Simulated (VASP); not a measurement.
# ZrO2: single point with LDA

The system is ZrO2.

```
Zr O
1.0
     0.00000    2.51428    2.51428
     2.51428    0.00000    2.51428
     2.51428    2.51428    0.00000
Zr O
1 2
Direct
  0.00000 0.00000 0.00000
  0.25000 0.25000 0.25000
  0.75000 0.75000 0.75000
```

- Program: VASP 6.6.1
- Task: single point
- Functional: LDA
- Potentials or basis: VASP PAW LDA potentials, release 64 (Zr_sv, O)
- Cutoff: 600 eV
- k mesh: 6 × 6 × 6
- Occupations: gaussian, width 0.1 eV
- Spin: no spin polarisation

```
Pressure               : 0.2 GPa
Band gap on the k mesh : 3.33 eV (least direct gap 3.78 eV)
```

Levels at points of the mesh, in eV from the valence-band top:
```csv
k point,band 9,band 10,band 11,band 12,band 13,band 14,band 15,band 16
"(0.00, 0.00, 0.00)",-5.50,-0.55,-0.55,-0.55,3.33,3.33,6.66,9.84
"(0.50, 0.00, 0.00)",-2.64,-2.53,-1.69,-1.69,4.03,4.03,6.46,8.86
"(0.50, 0.50, 0.00)",-3.23,-1.57,-1.57,0.00,3.78,4.85,6.20,7.60
```

Run time: 11 s on 1 thread of Intel Xeon 8259CL, on a shared host, peak memory 0.14 GiB.

A k mesh can miss the band edges.
